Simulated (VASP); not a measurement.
# K (P6_3/mmc) in VASP: a series of runs, part 2 of 2

VASP 6.6.1. Earlier steps stand in the parts before.

### 3 Single point, PBEsol+D4

This run uses another cell than the first one, of 81.51 Å³/atom.

File INCAR:

```
SYSTEM = K
ALGO     = Normal         ! electronic algorithm
EDIFF    = 1E-6           ! SCF threshold, eV
ENCUT    = 500            ! plane-wave cutoff, eV
GGA      = PS             ! functional
GGA_COMPAT= .FALSE.      
ISIF     = 2              ! what is computed and relaxed
ISMEAR   = -1             ! smearing method
IVDW     = 13             ! dispersion correction
LASPH    = .TRUE.         ! aspherical terms in the spheres
LCHARG   = .FALSE.        ! write CHGCAR
LREAL    = .FALSE.        ! projectors in reciprocal space
LWAVE    = .FALSE.        ! write WAVECAR
NBANDS   = 16             ! bands
NELM     = 120            ! most SCF steps
PREC     = Accurate       ! precision mode
SIGMA    = 0.15           ! smearing width, eV
```

File KPOINTS:

```
k-points
0
G
  7 7 4
  0 0 0
```

File POSCAR:

```
K
1.0
    4.8558000474      0.0000000000      0.0000000000
   -2.4279000237      4.2052462007      0.0000000000
    0.0000000000      0.0000000000      7.9835391571
K
2
Direct
    0.3333333333      0.6666666667      0.2500000000
    0.6666666667      0.3333333333      0.7500000000
```

Potentials or basis: VASP PAW PBE potentials, release 64 (K_sv).

Started as:

```sh
cat potpaw_PBE.64/K_sv/POTCAR > POTCAR
mpirun -np 1 vasp_std > vasp.out
```

OUTCAR:

```text
SYSTEM = K
   EDIFF = 1E-6
   ENCUT = 500
   GGA = PS
   ISIF = 2
   ISMEAR = -1
   IVDW = 13
   LASPH = .TRUE.
   LREAL = .FALSE.
   NELM = 120
   PREC = Accurate

 ion  position               nearest neighbor table
   1  0.333  0.667  0.250-
   2  0.667  0.333  0.750-

  LATTYP: Found a hexagonal cell.
 ALAT       =     4.8558000474
 C/A-ratio  =     1.6441243624

  Lattice vectors:

 A1 = (   4.8558000474,   0.0000000000,   0.0000000000)
 A2 = (  -2.4279000237,   4.2052462007,   0.0000000000)
 A3 = (   0.0000000000,   0.0000000000,   7.9835391571)

Analysis of symmetry for initial positions (statically):
=====================================================================
 Subroutine PRICEL returns:
 Original cell was already a primitive cell.

 Routine SETGRP: Setting up the symmetry group for a
 hexagonal supercell.

 Subroutine GETGRP returns: Found 24 space group operations
 (whereof 12 operations were pure point group operations)
 out of a pool of 24 trial point group operations.

The static configuration has the point symmetry D_3d.
 The point group associated with its full space group is D_6h.

Analysis of symmetry for dynamics (positions and initial velocities):
=====================================================================
 Subroutine PRICEL returns:
 Original cell was already a primitive cell.

 Routine SETGRP: Setting up the symmetry group for a
 hexagonal supercell.

 Subroutine GETGRP returns: Found 24 space group operations
 (whereof 12 operations were pure point group operations)
 out of a pool of 24 trial point group operations.

The dynamic configuration has the point symmetry D_3d.
 The point group associated with its full space group is D_6h.

 Subroutine INISYM returns: Found 24 space group operations
 (whereof 12 operations are pure point group operations),
 and found     1 'primitive' translations

----------------------------------------------------------------------------------------

                                     Primitive cell

  volume of cell :     163.0225

  direct lattice vectors                    reciprocal lattice vectors
     4.855800047  0.000000000  0.000000000     0.205939287  0.118899103  0.000000000
    -2.427900024  4.205246201  0.000000000     0.000000000  0.237798205  0.000000000
     0.000000000  0.000000000  7.983539157     0.000000000  0.000000000  0.125257731

  length of vectors
     4.855800047  4.855800051  7.983539157     0.237798206  0.237798205  0.125257731

  position of ions in fractional coordinates (direct lattice)
     0.333333333  0.666666667  0.250000000
     0.666666667  0.333333333  0.750000000

  ion indices of the primitive-cell ions
   primitive index   ion index
                 1           1
                 2           2

----------------------------------------------------------------------------------------

 KPOINTS: k-points

Automatic generation of k-mesh.
 Grid dimensions read from file:
 generate k-points for:    7    7    4

 Generating k-lattice:

  Cartesian coordinates                     Fractional coordinates (reciprocal lattice)
     0.029419898  0.016985586  0.000000000     0.142857143  0.000000000  0.000000000
     0.000000000  0.033971172  0.000000000     0.000000000  0.142857143  0.000000000
     0.000000000  0.000000000  0.031314433     0.000000000  0.000000000  0.250000000

  Length of vectors
     0.033971172  0.033971172  0.031314433

  Shift w.r.t. Gamma in fractional coordinates (k-lattice)
     0.000000000  0.000000000  0.000000000

 Subroutine IBZKPT returns following result:
 ===========================================

 Found     24 irreducible k-points:

 Following reciprocal coordinates:
            Coordinates               Weight
  0.000000  0.000000  0.000000      1.000000
  0.142857  0.000000  0.000000      6.000000
  0.285714  0.000000  0.000000      6.000000
  0.428571  0.000000  0.000000      6.000000
  0.142857  0.142857  0.000000      6.000000
  0.285714  0.142857  0.000000     12.000000
[... 16 lines left out ...]
  0.428571  0.142857  0.500000      6.000000
  0.285714  0.285714  0.500000      6.000000
   k-points           NKPTS =     24   k-points in BZ     NKDIM =     24   number of bands    NBANDS=     16
   number of dos      NEDOS =    301   number of ions     NIONS =      2
   total plane-waves  NPLWV =  77760
   dimension x,y,z NGX =    36 NGY =   36 NGZ =   60
   dimension x,y,z NGXF=    72 NGYF=   72 NGZF=  120
   ions per type =               2
   NGX,Y,Z   is equivalent  to a cutoff of  12.33, 12.33, 12.49 a.u.
   NGXF,Y,Z  is equivalent  to a cutoff of  24.65, 24.65, 24.99 a.u.
 SYSTEM =  K
   PREC   = accura    normal or accurate (medium, high low for compatibility)
   ISTART =      0    job   : 0-new  1-cont  2-samecut
   ICHARG =      2    charge: 1-file 2-atom 10-const
   ISPIN  =      1    spin polarized calculation?
   LNONCOLLINEAR =      F non collinear calculations
   LSORBIT =      F    spin-orbit coupling
   LASPH  =      T    aspherical Exc in radial PAW
   ENCUT  =  500.0 eV  36.75 Ry    6.06 a.u.   8.85  8.85 14.56*2*pi/ulx,y,z
   NELM   =    120;   NELMIN=  2; NELMDL= -5     # of ELM steps
   EDIFF  = 0.1E-05   stopping-criterion for ELM
   LREAL  =      F    real-space projection
[... 7 lines left out ...]
   TEBEG  =    0.0;   TEEND  =   0.0 temperature during run
   PSTRESS=    0.0 pullay stress
   NELECT =      18.0000    total number of electrons
   NUPDOWN=      -1.0000    fix difference up-down
   EMIN   =  10.00;   EMAX   =-10.00  energy-range for DOS
   EFERMI =   0.00;   METHOD = LEGACY
   ISMEAR =    -1;   SIGMA  =   0.15  broadening in eV -4-tet -1-fermi 0-gaus
   EFERMI_NEDOS =   21; number of points for ismear=-14 and -15
   IALGO  =     38    algorithm
   IMIX   =      4    mixing-type and parameters
     AMIX     =   0.40;   BMIX     =  1.00
     AMIX_MAG =   1.60;   BMIX_MAG =  1.00
  volume/ion in A,a.u.               =      81.51       550.07
  Fermi-wavevector in a.u.,A,eV,Ry     =   0.785386  1.484164  8.392496  0.616831
  Thomas-Fermi vector in A             =   1.889711
   LORBIT       =      0    0 simple, 1 ext, 2 COOP (PROOUT), +10 PAW based schemes
   GGA     = PS    functional components
   LHFCALC =     F    Hartree Fock is set to
   AEXX    =    0.0000 exact exchange contribution
   IVDW    =    13    specifies the selected vdW correction
   LEPSILON=     F    determine dielectric tensor
   LRPA    =     F    only Hartree local field effects (RPA)
 non-spin polarized calculation
  energy-cutoff  :      500.00
  volume of cell :      163.02
 maximum number of plane-waves:      4170
 NGX is ok and might be reduce to    36

 number of electron      17.9999999 magnetization

 Free energy of the ion-electron system (eV)
  ---------------------------------------------------
  ext. energy  EPLUGINS =         0.00000000
  ---------------------------------------------------
  free energy    TOTEN  =        -2.30194327 eV

  energy without entropy =       -2.18474968  energy(sigma->0) =       -2.24334648

 E-fermi :  -0.3755     XC(G=0):  -5.4466

 val. band max:       -0.4466956859   @ k =   0.1429   0.1429   0.2500
 cond. band min:      -0.2826770159   @ k =   0.2857   0.0000   0.2500
 fundamental gap:      0.1640186700
 Fermi energy:        -0.3755074896

 k-point     1 :       0.0000    0.0000    0.0000
  band No.  band energies     occupation
      1     -32.4320      2.00000
      2     -32.4298      2.00000
      3     -15.9928      2.00000
      4     -15.9544      2.00000
      5     -15.9544      2.00000
      6     -15.9481      2.00000
[... 8 lines left out ...]
     15       3.9900      0.00000
     16       3.9900      0.00000

 k-point     2 :       0.1429    0.0000    0.0000
  band No.  band energies     occupation
      1     -32.4316      2.00000
      2     -32.4296      2.00000
      3     -15.9900      2.00000
      4     -15.9611      2.00000
      5     -15.9566      2.00000
      6     -15.9550      2.00000
[... 8 lines left out ...]
     15       3.9342      0.00000
     16       3.9644      0.00000
[... 387 lines left out ...]
      5     -15.9666      2.00000
      6     -15.9666      2.00000
[... 8 lines left out ...]
     15       3.6767      0.00000
     16       3.6767      0.00000

 k-point    24 :       0.2857    0.2857    0.5000
  band No.  band energies     occupation
      1     -32.4292      2.00000
      2     -32.4292      2.00000
      3     -15.9861      2.00000
      4     -15.9861      2.00000
      5     -15.9732      2.00000
      6     -15.9732      2.00000
[... 8 lines left out ...]
     15       3.7669      0.00000
     16       3.7669      0.00000

------------------------ aborting loop because EDIFF is reached ----------------------------------------

  DFT-D4 for vdW energy calculation

  Edisp (eV):   -0.07012

  FORCE on cell =-STRESS in cart. coord.  units (eV):
  Direction    XX          YY          ZZ          XY          YZ          ZX
  --------------------------------------------------------------------------------------
  -------------------------------------------------------------------------------------
  Total      -0.45594    -0.45594    -0.44887    -0.00000     0.00000     0.00000
  in kB      -4.48092    -4.48092    -4.41148    -0.00000     0.00000     0.00000
  external pressure =       -4.46 kB  Pullay stress =        0.00 kB

 VOLUME and BASIS-vectors are now :
 -----------------------------------------------------------------------------
  energy-cutoff  :      500.00
  volume of cell :      163.02
      direct lattice vectors                 reciprocal lattice vectors
     4.855800047  0.000000000  0.000000000     0.205939287  0.118899103  0.000000000
    -2.427900024  4.205246201  0.000000000     0.000000000  0.237798205  0.000000000
     0.000000000  0.000000000  7.983539157     0.000000000  0.000000000  0.125257731

 POSITION                                       TOTAL-FORCE (eV/Angst)
 -----------------------------------------------------------------------------------
     -0.00000      2.80350      1.99588        -0.000000      0.000000      0.000000
      2.42790      1.40175      5.98765         0.000000     -0.000000      0.000000
 -----------------------------------------------------------------------------------
    total drift:                                0.000000     -0.000000      0.000000

  FREE ENERGIE OF THE ION-ELECTRON SYSTEM (eV)
  ---------------------------------------------------
  free  energy   TOTEN  =        -2.3720621588 eV

  energy  without entropy=       -2.2548685730  energy(sigma->0) =       -2.31346537
```

It took 68 s on 1 thread of Intel Xeon 8481C, shared host; peak memory 0.26 GiB.

What came out:

```yaml
Free_energy: -2.3721 eV
Pressure: -0.4 GPa
Band_gap_on_the_k_mesh: zero (bands 9 and 10 overlap by 2.13 eV)
Dispersion_energy_per_atom: -0.035 eV
```

Caveat: the PAW data sets were made with another functional, which shifts forces and pressure a little.

The gap in the log of VASP goes by the Fermi energy; the results here count the filled bands.